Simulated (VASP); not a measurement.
A run of VASP 6.6.1:

POSCAR

```
Mg27HO27
1.0
    0.0000000000      6.3815718500      6.3815718500
    6.3815718500      0.0000000000      6.3815718500
    6.3815718500      6.3815718500      0.0000000000
Mg O H
27 27 1
Direct
    0.0007723600      0.0003879700      0.0008540200
   -0.0003714100      0.0007307500      0.3339992000
    0.0000735600      0.0009462100      0.6679139300
    0.0000351600      0.3331270200      0.0001175100
    0.0008181400      0.3338843200      0.3343718200
    0.0007680000      0.3338812400      0.6673625500
    0.0007967800      0.6673884700      0.0008805500
    0.0032604400      0.6672527900      0.3342316200
   -0.0003924600      0.6670215600      0.6677108300
    0.3339165700      0.0007308200     -0.0002898500
    0.3201200200      0.0231697900      0.3202018300
    0.3271526300      0.0058747000      0.6728585800
    0.3342899000      0.3338839200      0.0009003500
    0.3341526300      0.3363546300      0.3342356600
    0.3339025200      0.3327288600      0.6677167100
    0.3341491500      0.6672530600      0.0033435500
    0.3353410600      0.6684481700      0.3354248400
    0.3200297300      0.6531785900      0.6902563800
    0.6678332600      0.0009450000      0.0001551700
    0.6727778800      0.0058746400      0.3272340500
    0.6673123400      0.0004366600      0.6673940700
    0.6672808800      0.3338817400      0.0008493800
    0.6676343700      0.3327289200      0.3339851900
    0.6678254400      0.3332094600      0.6679085400
    0.6676289500      0.6670216600     -0.0003105300
    0.6901734800      0.6531787200      0.3201121200
    0.6727564500      0.6602846200      0.6728380200
    0.1646994400      0.1700836800      0.1647816300
    0.1682012700      0.1675954800      0.4997916600
    0.1666748800      0.1672053700      0.8341898600
    0.1674918200      0.5005904700      0.1675731300
    0.1682586400      0.5013640300      0.5017055600
    0.1646652100      0.4977699000      0.8371060700
    0.1682604500      0.8347235700      0.1683440400
    0.1739572800      0.8346569500      0.5016611100
    0.1681910300      0.8328018700      0.8345865200
    0.4997100200      0.1675955300      0.1682822600
    0.5006178900      0.1653034400      0.5007003400
    0.4999003600      0.1673275200      0.8342850800
    0.5016231400      0.5013643400      0.1683418900
    0.5015548500      0.5071286700      0.5016367400
    0.4996846600      0.5013144800      0.8345811500
    0.5015784200      0.8346570500      0.1740389800
    0.5013641400      0.8344977000      0.5014474200
    0.5006119300      0.8337314700      0.8322653900
    0.8341078900      0.1672056500      0.1667573200
    0.8342020900      0.1673282600      0.4999826300
    0.8340383100      0.1671542100      0.8341205200
    0.8370218700      0.4977703400      0.1647485900
    0.8344985000      0.5013122900      0.4997686700
    0.8340946500      0.4997897300      0.8341766700
    0.8345045600      0.8328031600      0.1682718400
    0.8321845400      0.8337315400      0.5006949300
    0.8342068500      0.8330127900      0.8342882500
    0.4572311100      0.7900557000      0.4573179500
```

File INCAR.step1:

```
ALGO = Normal ; EDIFF = 1E-5
ENCUT = 580 ; GGA = PE
GGA_COMPAT = False ; ISMEAR = -1
LASPH = True ; LCHARG = False
LREAL = Auto ; LWAVE = True
NBANDS = 142 ; NELECT = 216.0
NELM = 120 ; PREC = Accurate
SIGMA = 0.01
```

Contents of INCAR.step2:

```
ALGO = Normal ; EDIFF = 1E-6
ENCUT = 580 ; GGA_COMPAT = False
ISIF = 2 ; ISMEAR = -1
ISTART = 1 ; LASPH = True
LCHARG = False ; LMIXTAU = True
LREAL = Auto ; LWAVE = False
METAGGA = R2SCAN ; NBANDS = 142
NELECT = 216.0 ; NELM = 120
PREC = Accurate ; SIGMA = 0.01
```

The input KPOINTS:

```
k-points
0
Gamma
  1 1 1
```

Potentials or basis: VASP PAW PBE potentials, release 64 (Mg, O, H).

The run is started by

```bash
$ cat potpaw_PBE.64/Mg/POTCAR potpaw_PBE.64/O/POTCAR potpaw_PBE.64/H/POTCAR > POTCAR
$ cp INCAR.step1 INCAR
$ mpirun -np 1 vasp_gam > vasp.out
$ cp INCAR.step2 INCAR
$ mpirun -np 1 vasp_gam > vasp.out
```

Hardware: 1 thread of Intel Xeon 8481C, with other jobs on the host.

Q: Estimate the wall time of this run.

A: It took 13 min on 1 thread of Intel Xeon 8481C (shared host), peak memory 0.85 GiB. Counts: k points 1.
